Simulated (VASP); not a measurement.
**Al27Cu: single point with PBE**

System: Al27Cu, a slab with vacuum.

```
Al Cu
1.0
     5.71456    0.00000    0.00000
    -2.85728    4.94896    0.00000
     0.00000    0.00000   25.99777
Al Cu
27 1
Direct
  0.00000 0.00000 0.23338
  0.99969 0.49984 0.23314
  0.50016 0.00031 0.23314
  0.50016 0.49984 0.23314
  0.33352 0.16676 0.32298
  0.33333 0.66667 0.32296
  0.83324 0.16676 0.32298
  0.83324 0.66648 0.32298
  0.66667 0.33333 0.41141
  0.66655 0.83328 0.41161
  0.16672 0.33345 0.41161
  0.16672 0.83328 0.41161
  0.99982 0.49991 0.50051
  0.00000 0.00000 0.50024
  0.50009 0.49991 0.50051
  0.50009 0.00018 0.50051
  0.33333 0.66667 0.58909
  0.33273 0.16637 0.58944
  0.83363 0.66727 0.58944
  0.83363 0.16637 0.58944
  0.66519 0.83259 0.67808
  0.66667 0.33333 0.67663
  0.16741 0.83259 0.67808
  0.16741 0.33481 0.67808
  0.99798 0.49899 0.76754
  0.50101 0.00202 0.76754
  0.50101 0.49899 0.76754
  0.00000 0.00000 0.75634
```

```yaml
Program: VASP 6.6.1
Task: single point
Functional: PBE
Potentials_or_basis: VASP PAW PBE potentials, release 64 (Al, Cu)
Cutoff: 520 eV
k_mesh: 6 × 6 × 1
Occupations: methfessel-paxton, width 0.1 eV
Spin: no spin polarisation
Dipole_correction: yes
Further_INCAR_settings: ALGO = Normal; EDIFF = 1e-06; NBANDS = 66; NELMDL = -8
```

* Largest force: 0.016 eV/Å
* Band gap on the k mesh: zero (bands 46 and 47 overlap by 0.98 eV)

Forces in eV/Å, atoms in the order of the input:
```
Al   0.000  0.000  0.007
Al   0.002  0.001  0.006
Al   0.000 -0.002  0.006
Al  -0.002  0.001  0.006
Al   0.000  0.000 -0.002
Al   0.000  0.000 -0.003
Al   0.000  0.000 -0.002
Al   0.000  0.001 -0.002
Al   0.000  0.000 -0.001
Al  -0.002 -0.001 -0.001
Al   0.000  0.002 -0.001
Al   0.002 -0.001 -0.001
Al   0.001  0.000  0.000
Al   0.000  0.000 -0.001
Al  -0.001  0.000  0.000
Al   0.000 -0.001  0.000
Al   0.000  0.000 -0.004
Al   0.002  0.001  0.000
Al   0.000 -0.002  0.000
Al  -0.002  0.001  0.000
Al   0.001  0.001 -0.001
Al   0.000  0.000  0.009
Al  -0.001  0.001 -0.001
Al   0.000 -0.002 -0.001
Al   0.001  0.001 -0.009
Al   0.000 -0.001 -0.009
Al  -0.001  0.001 -0.009
Cu   0.000  0.000  0.016
```

Levels at points of the mesh, in eV from the Fermi level:
| k point | band 43 | band 44 | band 45 | band 46 | band 47 | band 48 | band 49 | band 50 |
| --- | --- | --- | --- | --- | --- | --- | --- | --- |
| (0.00, 0.00, 0.00) | -1.69 | -1.63 | -0.85 | -0.76 | -0.76 | -0.66 | -0.66 | -0.44 |
| (0.50, 0.00, 0.00) | -0.38 | -0.26 | -0.24 | 0.22 | 0.25 | 0.58 | 0.61 | 0.80 |

It took 40 min on 1 thread of Oxide Virtual Turin-like Processor, with other jobs on the host, peak memory 0.93 GiB.
